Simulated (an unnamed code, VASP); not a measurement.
KMgF3: VASP beside the unnamed code

```
K Mg F
1.0
     3.98024    0.00000    0.00000
     0.00000    3.98024    0.00000
     0.00000    0.00000    3.98024
K Mg F
1 1 3
Cartesian
  1.9901 1.9901 1.9901
  0.0000 0.0000 0.0000
  1.9901 0.0000 0.0000
  0.0000 1.9901 0.0000
  0.0000 0.0000 1.9901
```

Alike in both runs: task single point; functional r2SCANh; k mesh 4 × 4 × 4; no spin polarisation.

|  | VASP | unnamed code |
| --- | --- | --- |
| version | VASP 6.6.1 | unnamed code |
| potentials or method | VASP PAW PBE potentials, release 64 (K_sv, Mg, F) | plane waves, PAW |
| plane-wave cutoff (eV) | 520 | 500 |
| occupations | gaussian, width 0.01 eV | fixed |
| valence electrons in the cell | 32 | 40 |

The unnamed code gave:

* gap on the k mesh at the Fermi level (eV): 9.36
* pressure (GPa): -0.5

Task: What did VASP give for the same quantities?

Result: gap on the k mesh at the Fermi level (eV): 9.34; pressure (GPa): -1.1.

VASP's potentials were made for PBE, not for r2SCANh. VASP's potentials hold 32 valence electrons a cell and the unnamed code's 40, so a difference there can come from the potentials and not from the codes. The unnamed code's warnings: stress exchange threshold loose, stress scf threshold loose.

Time and hardware:

- unnamed code: 18 s of wall time on 1 NVIDIA H100 GPU, with 2 threads of an AMD EPYC 7R13 (Zen 3).

Each run was timed once on a host shared with other jobs, which can slow it. A time includes anything else that the run computed. The unnamed code was a development build. These times show the scale of the cost.
